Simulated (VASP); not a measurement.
# BAs (F-43m) in VASP: notebook

BAs is run at these levels: r2SCAN; tasks: relaxation of cell and atoms, single point.

Program: VASP 6.6.1. These are calculated values, not measurements. Logs are shortened: lines on timing, memory, paths and dates and some standing lists are left out, and cuts for length are marked.

## Step 1: The cell of the first run

It takes space group F-43m (No. 216, cubic). Conventional cell: a = 4.777 Å, b = 4.777 Å, c = 4.777 Å, α = 90.00°, β = 90.00°, γ = 90.00°. B (site symmetry -43m) has 4 As at 2.07 Å within 2.7 Å. Within 2.7 Å of As (site symmetry -43m) lie 4 B at 2.07 Å.

## Step 2: Relaxation of cell and atoms, r2SCAN

File POSCAR:

```
BAs
1.0
    0.0000000000      2.3885000000      2.3885000000
    2.3885000000      0.0000000000      2.3885000000
    2.3885000000      2.3885000000      0.0000000000
B As
1 1
Direct
    0.0000000000      0.0000000000      0.0000000000
    0.7500000000      0.7500000000      0.7500000000
```

File INCAR.step1:

```
PREC = Accurate ; ENCUT = 600
ISMEAR = 0 ; SIGMA = 0.02
LREAL = False ; LASPH = True
NELM = 100 ; GGA = PE
ALGO = Normal ; EDIFF = 1E-4
LWAVE = True ; LCHARG = False
```

File INCAR.step2:

```
PREC = Accurate ; ENCUT = 600
EDIFF = 1E-7 ; ISMEAR = 0
SIGMA = 0.02 ; LREAL = False
LASPH = True ; NELM = 100
ALGO = Normal ; ISIF = 3
LWAVE = False ; LCHARG = False
METAGGA = R2SCAN ; LMIXTAU = True
IBRION = 2 ; NSW = 100
EDIFFG = -0.005 ; ISTART = 1
```

File KPOINTS:

```
regular mesh
0
Gamma
  10 10 10
```

Potentials or basis: VASP PAW PBE potentials, release 64 (B, As).

Launch:

```console
> cat potpaw_PBE.64/B/POTCAR potpaw_PBE.64/As/POTCAR > POTCAR
> cp INCAR.step1 INCAR
> mpirun -np 1 vasp_std > vasp.out
> cp INCAR.step2 INCAR
> mpirun -np 1 vasp_std > vasp.out
```

OUTCAR:

```text
PREC = Accurate
   ENCUT = 600
   EDIFF = 1E-7
   ISMEAR = 0
   LREAL = False
   LASPH = True
   NELM = 100
   ISIF = 3
   METAGGA = R2SCAN
   IBRION = 2
   NSW = 100
   EDIFFG = -0.005
   ISTART = 1

 ion  position               nearest neighbor table
   1  0.000  0.000  0.000-   2 2.07   2 2.07   2 2.07   2 2.07
   2  0.750  0.750  0.750-   1 2.07   1 2.07   1 2.07   1 2.07

  LATTYP: Found a face centered cubic cell.
 ALAT       =     4.7770000000

  Lattice vectors:

 A1 = (   0.0000000000,   2.3885000000,   2.3885000000)
 A2 = (   2.3885000000,   0.0000000000,   2.3885000000)
 A3 = (   2.3885000000,   2.3885000000,   0.0000000000)

Analysis of symmetry for initial positions (statically):
=====================================================================
 Subroutine PRICEL returns:
 Original cell was already a primitive cell.

 Routine SETGRP: Setting up the symmetry group for a
 face centered cubic supercell.

 Subroutine GETGRP returns: Found 24 space group operations
 (whereof 24 operations were pure point group operations)
 out of a pool of 48 trial point group operations.

The static configuration has the point symmetry T_d .

Analysis of symmetry for dynamics (positions and initial velocities):
=====================================================================
 Subroutine PRICEL returns:
 Original cell was already a primitive cell.

 Routine SETGRP: Setting up the symmetry group for a
 face centered cubic supercell.

 Subroutine GETGRP returns: Found 24 space group operations
 (whereof 24 operations were pure point group operations)
 out of a pool of 48 trial point group operations.

The dynamic configuration has the point symmetry T_d .

 Subroutine INISYM returns: Found 24 space group operations
 (whereof 24 operations are pure point group operations),
 and found     1 'primitive' translations

----------------------------------------------------------------------------------------

                                     Primitive cell

  volume of cell :      27.2525

  direct lattice vectors                    reciprocal lattice vectors
     0.000000000  2.388500000  2.388500000    -0.209336404  0.209336404  0.209336404
     2.388500000  0.000000000  2.388500000     0.209336404 -0.209336404  0.209336404
     2.388500000  2.388500000  0.000000000     0.209336404  0.209336404 -0.209336404

  length of vectors
     3.377849094  3.377849094  3.377849094     0.362581287  0.362581287  0.362581287

  position of ions in fractional coordinates (direct lattice)
     0.000000000  0.000000000  0.000000000
     0.750000000  0.750000000  0.750000000

  ion indices of the primitive-cell ions
   primitive index   ion index
                 1           1
                 2           2

----------------------------------------------------------------------------------------

 KPOINTS: regular mesh

Automatic generation of k-mesh.
 Grid dimensions read from file:
 generate k-points for:   10   10   10

 Generating k-lattice:

  Cartesian coordinates                     Fractional coordinates (reciprocal lattice)
    -0.020933640  0.020933640  0.020933640     0.100000000  0.000000000  0.000000000
     0.020933640 -0.020933640  0.020933640     0.000000000  0.100000000  0.000000000
     0.020933640  0.020933640 -0.020933640     0.000000000  0.000000000  0.100000000

  Length of vectors
     0.036258129  0.036258129  0.036258129

  Shift w.r.t. Gamma in fractional coordinates (k-lattice)
     0.000000000  0.000000000  0.000000000

 Subroutine IBZKPT returns following result:
 ===========================================

 Found     47 irreducible k-points:

 Following reciprocal coordinates:
            Coordinates               Weight
  0.000000  0.000000  0.000000      1.000000
  0.100000  0.000000  0.000000      8.000000
  0.200000  0.000000  0.000000      8.000000
  0.300000  0.000000  0.000000      8.000000
  0.400000  0.000000  0.000000      8.000000
  0.500000  0.000000  0.000000      4.000000
[... 16 lines left out ...]
  0.300000  0.300000  0.000000      6.000000
  0.400000  0.300000  0.000000     24.000000
 [... further k-points ...]
   k-points           NKPTS =     47   k-points in BZ     NKDIM =     47   number of bands    NBANDS=      8
   number of dos      NEDOS =    301   number of ions     NIONS =      2
   total plane-waves  NPLWV =  21952
   dimension x,y,z NGX =    28 NGY =   28 NGZ =   28
   dimension x,y,z NGXF=    56 NGYF=   56 NGZF=   56
   ions per type =               1   1
   NGX,Y,Z   is equivalent  to a cutoff of  13.78, 13.78, 13.78 a.u.
   NGXF,Y,Z  is equivalent  to a cutoff of  27.56, 27.56, 27.56 a.u.
 SYSTEM =  unknown system
   PREC   = accura    normal or accurate (medium, high low for compatibility)
   ISTART =      1    job   : 0-new  1-cont  2-samecut
   ICHARG =      0    charge: 1-file 2-atom 10-const
   ISPIN  =      1    spin polarized calculation?
   LNONCOLLINEAR =      F non collinear calculations
   LSORBIT =      F    spin-orbit coupling
   LASPH  =      T    aspherical Exc in radial PAW
   ENCUT  =  600.0 eV  44.10 Ry    6.64 a.u.   6.75  6.75  6.75*2*pi/ulx,y,z
   NELM   =    100;   NELMIN=  2; NELMDL=  0     # of ELM steps
   EDIFF  = 0.1E-06   stopping-criterion for ELM
   LREAL  =      F    real-space projection
   EDIFFG = -.5E-02   stopping-criterion for IOM
   NSW    =    100    number of steps for IOM
   IBRION =      2    ionic relax: 0-MD 1-quasi-New 2-CG
   NFREE  =      1    steps in history (QN), initial steepest desc. (CG)
   ISIF   =      3    stress and relaxation
   ISYM   =      2    0-nonsym 1-usesym 2-fastsym
   POTIM  = 0.5000    time-step for ionic-motion
   TEBEG  =    0.0;   TEEND  =   0.0 temperature during run
   PSTRESS=    0.0 pullay stress
   NELECT =       8.0000    total number of electrons
   NUPDOWN=      -1.0000    fix difference up-down
   EMIN   =  10.00;   EMAX   =-10.00  energy-range for DOS
   EFERMI =   0.00;   METHOD = LEGACY
   ISMEAR =     0;   SIGMA  =   0.02  broadening in eV -4-tet -1-fermi 0-gaus
   EFERMI_NEDOS =   21; number of points for ismear=-14 and -15
   IALGO  =     38    algorithm
   IMIX   =      4    mixing-type and parameters
     AMIX     =   0.40;   BMIX     =  1.00
     AMIX_MAG =   1.60;   BMIX_MAG =  1.00
  volume/ion in A,a.u.               =      13.63        91.95
  Fermi-wavevector in a.u.,A,eV,Ry     =   1.088018  2.056057 16.106360  1.183784
  Thomas-Fermi vector in A             =   2.224191
   LORBIT       =      0    0 simple, 1 ext, 2 COOP (PROOUT), +10 PAW based schemes
   METAGGA = R2SCAN    functional components
   LHFCALC =     F    Hartree Fock is set to
   AEXX    =    0.0000 exact exchange contribution
   IVDW    =     0    specifies the selected vdW correction
   LEPSILON=     F    determine dielectric tensor
   LRPA    =     F    only Hartree local field effects (RPA)
 conjugate gradient relaxation of ions
 non-spin polarized calculation
 Gauss-broadening in eV      SIGMA  =   0.02
  energy-cutoff  :      600.00
  volume of cell :       27.25
 maximum number of plane-waves:       941
   NGX = 13   NGY = 13   NGZ = 13

--------------------------------------- Ionic step        1  -------------------------------------------

 number of electron       8.0000000 magnetization

 Free energy of the ion-electron system (eV)
  ---------------------------------------------------
  ext. energy  EPLUGINS =         0.00000000
  ---------------------------------------------------
  free energy    TOTEN  =       -22.25708714 eV

  energy without entropy =      -22.25708714  energy(sigma->0) =      -22.25708714

------------------------ aborting loop because EDIFF is reached ----------------------------------------

  FORCE on cell =-STRESS in cart. coord.  units (eV):
  Direction    XX          YY          ZZ          XY          YZ          ZX
  --------------------------------------------------------------------------------------
  -------------------------------------------------------------------------------------
  Total        0.1460187      0.1460187      0.1460187     -0.0000000     -0.0000000     -0.0000000
  in kB        8.5844648      8.5844648      8.5844648     -0.0000000     -0.0000000     -0.0000000
  external PRESSURE =       8.5844648 kB  Pullay stress =       0.0000000 kB

 VOLUME and BASIS-vectors are now :
 -----------------------------------------------------------------------------
  energy-cutoff  :      600.00
  volume of cell :       27.25
      direct lattice vectors                 reciprocal lattice vectors
     0.000000000  2.388500000  2.388500000    -0.209336404  0.209336404  0.209336404
     2.388500000  0.000000000  2.388500000     0.209336404 -0.209336404  0.209336404
     2.388500000  2.388500000  0.000000000     0.209336404  0.209336404 -0.209336404
[... 37 lines left out ...]
 POSITION                                       TOTAL-FORCE (eV/Angst)
 -----------------------------------------------------------------------------------
      4.79383      2.39691      2.39691         0.000000     -0.000000      0.000000
      3.59537      3.59537      3.59537        -0.000000      0.000000     -0.000000
 -----------------------------------------------------------------------------------
    total drift:                                0.000000      0.000000      0.000000

  FREE ENERGIE OF THE ION-ELECTRON SYSTEM (eV)
  ---------------------------------------------------
  free  energy   TOTEN  =       -22.2572496939 eV

  energy  without entropy=      -22.2572496939  energy(sigma->0) =      -22.25724969

--------------------------------------- Ionic step        3  -------------------------------------------

 number of electron       8.0000000 magnetization

 Free energy of the ion-electron system (eV)
  ---------------------------------------------------
  ext. energy  EPLUGINS =         0.00000000
  ---------------------------------------------------
  free energy    TOTEN  =       -22.25751224 eV

  energy without entropy =      -22.25751224  energy(sigma->0) =      -22.25751224

 E-fermi :   6.1306     XC(G=0): -11.1067

 val. band max:        5.9576896526   @ k =   0.0000   0.0000   0.0000
 cond. band min:       7.3345799900   @ k =   0.4000   0.4000   0.0000
 fundamental gap:      1.3768903375
 Fermi energy:         6.1306269460

 k-point     1 :       0.0000    0.0000    0.0000
  band No.  band energies     occupation
      1     -10.1444      2.00000
      2       5.9577      2.00000
      3       5.9577      2.00000
      4       5.9577      2.00000
      5       9.3967      0.00000
      6       9.3967      0.00000
      7       9.3967      0.00000
      8      11.0321      0.00000

 k-point     2 :       0.1000    0.0000    0.0000
  band No.  band energies     occupation
      1      -9.9728      2.00000
      2       4.4919      2.00000
      3       5.6382      2.00000
      4       5.6382      2.00000
      5       9.6184      0.00000
      6       9.8182      0.00000
      7       9.8182      0.00000
      8      11.9210      0.00000
[... 221 lines left out ...]
 k-point    23 :       0.3000    0.3000    0.0000
  band No.  band energies     occupation
      1      -8.1384      2.00000
      2       0.4578      2.00000
      3       2.6066      2.00000
      4       2.6066      2.00000
      5       7.5497      0.00000
      6       9.9425      0.00000
      7      14.9094      0.00000
      8      14.9094      0.00000

 k-point    24 :       0.4000    0.3000    0.0000
  band No.  band energies     occupation
      1      -7.3731      2.00000
      2      -0.8555      2.00000
      3       1.7992      2.00000
      4       2.2951      2.00000
      5       7.8675      0.00000
      6       9.6660      0.00000
      7      15.3305      0.00000
      8      15.5634      0.00000

 [... further k-points ...]
[... 5 lines left out ...]
  --------------------------------------------------------------------------------------
  -------------------------------------------------------------------------------------
  Total        0.0023359      0.0023359      0.0023359      0.0000000      0.0000000      0.0000000
  in kB        0.1365256      0.1365256      0.1365256      0.0000000      0.0000000      0.0000000
  external PRESSURE =       0.1365256 kB  Pullay stress =       0.0000000 kB

 VOLUME and BASIS-vectors are now :
 -----------------------------------------------------------------------------
  energy-cutoff  :      600.00
  volume of cell :       27.41
      direct lattice vectors                 reciprocal lattice vectors
     0.000000000  2.393176918  2.393176918    -0.208927303  0.208927303  0.208927303
     2.393176918 -0.000000000  2.393176918     0.208927303 -0.208927303  0.208927303
     2.393176918  2.393176918 -0.000000000     0.208927303  0.208927303 -0.208927303

 POSITION                                       TOTAL-FORCE (eV/Angst)
 -----------------------------------------------------------------------------------
      0.00000      0.00000      0.00000        -0.000000     -0.000000     -0.000000
      3.58977      3.58977      3.58977         0.000000      0.000000      0.000000
 -----------------------------------------------------------------------------------
    total drift:                                0.000000      0.000000      0.000000

  FREE ENERGIE OF THE ION-ELECTRON SYSTEM (eV)
  ---------------------------------------------------
  free  energy   TOTEN  =       -22.2575122442 eV

  energy  without entropy=      -22.2575122442  energy(sigma->0) =      -22.25751224

 reached required accuracy - stopping structural energy minimisation
```

It took 3.5 min on 1 thread of AMD EPYC 7R43 (Zen 3), shared host; peak memory 0.13 GiB.

Results:

```yaml
Free_energy: -22.2575 eV
Relaxed_volume: 13.71 Å³/atom
Relaxed_cell: a = 3.384 Å, b = 3.384 Å, c = 3.384 Å, α = 60.00°, β = 60.00°, γ = 60.00°
Space_group_after_relaxing_to_0.05_Å: F-43m (No. 216)
Energy_gained_by_relaxing: 0.2 meV/atom
Ionic_steps: 3
Pressure_after_relaxing: 0.0 GPa
Band_gap_on_the_k_mesh: 1.38 eV, indirect (least direct gap 3.44 eV)
```

The path:
```
step  energy change (eV)  largest force (eV/Å)  pressure (GPa)  volume (Å³)
   1              0.0000                0.0000            0.86        27.25
   2             -0.0002                0.0000           -0.65        27.54
   3             -0.0004                0.0000            0.01        27.41
```

Final structure:
```cif
data_structure
_symmetry_space_group_name_H-M 'P 1'
_symmetry_Int_Tables_number 1
_cell_length_a 3.3845
_cell_length_b 3.3845
_cell_length_c 3.3845
_cell_angle_alpha 60.000
_cell_angle_beta 60.000
_cell_angle_gamma 60.000
_cell_volume 27.41
loop_
_atom_site_label
_atom_site_type_symbol
_atom_site_fract_x
_atom_site_fract_y
_atom_site_fract_z
_atom_site_occupancy
B1 B 0.00000 0.00000 0.00000 1
As1 As 0.75000 0.75000 0.75000 1
```

Caveat: the PAW data sets were made with another functional, which shifts forces and pressure a little. Zero-point motion and thermal expansion aren't in these numbers.

## Step 3: Single point, r2SCAN

File POSCAR:

```
BAs
1.0
    2.3919171958     -2.3919171958      0.0000000000
    2.3919171958      0.0000000000     -2.3919171958
    4.7838343915      4.7838343915      4.7838343915
B As
3 3
Direct
    1.0000000000      0.0000000000      0.0000000000
    0.3333333333      0.3333333333      0.6666666667
    0.6666666667      0.6666666667      0.3333333333
    0.6666666667      0.6666666667      0.0833333333
    1.0000000000      1.0000000000      0.7500000000
    0.3333333333      0.3333333333      0.4166666667
```

File INCAR.step1:

```
SYSTEM = BAs
ALGO = Normal
EDIFF = 1E-4
ENCUT = 520
GGA = PE
ISMEAR = 0
LASPH = .True.
LCHARG = .False.
LREAL = .False.
LWAVE = .True.
NBANDS = 21
NELM = 60
PREC = Accurate
SIGMA = 0.05
```

File INCAR.step2:

```
SYSTEM = BAs
ALGO = Normal
EDIFF = 1E-7
ENCUT = 520
ISIF = 2
ISMEAR = 0
ISTART = 1
LASPH = .True.
LCHARG = .False.
LMIXTAU = .True.
LREAL = .False.
LWAVE = .False.
METAGGA = R2SCAN
NBANDS = 21
NELM = 60
PREC = Accurate
SIGMA = 0.05
```

File KPOINTS:

```
k-points
0
Gamma
  9 9 4
  0 0 0
```

Potentials or basis: VASP PAW PBE potentials, release 64 (B, As).

Launch:

```console
> cat potpaw_PBE.64/B/POTCAR potpaw_PBE.64/As/POTCAR > POTCAR
> cp INCAR.step1 INCAR
> mpirun -np 1 vasp_std > vasp.out
> cp INCAR.step2 INCAR
> mpirun -np 1 vasp_std > vasp.out
```

Wall time 7.1 min (1 thread of AMD EPYC 7R43 (Zen 3), shared host); peak memory 0.22 GiB.

It converged, with:

* Free energy: -66.7680 eV
* Pressure: 0.2 GPa
* Band gap on the k mesh: 1.48 eV

Levels at points of the mesh, in eV from the valence-band top:
| k point | band 8 | band 9 | band 10 | band 11 | band 12 | band 13 | band 14 | band 15 | band 16 | band 17 |
| --- | --- | --- | --- | --- | --- | --- | --- | --- | --- | --- |
| (0.00, 0.00, 0.00) | -1.61 | -1.61 | 0.00 | 0.00 | 0.00 | 3.13 | 3.13 | 3.44 | 3.44 | 3.44 |
| (0.00, 0.00, 0.50) | -1.93 | -0.72 | -0.72 | -0.72 | -0.72 | 2.95 | 3.57 | 3.57 | 4.38 | 4.38 |

Caveat: the PAW data sets were made with another functional, which shifts forces and pressure a little.
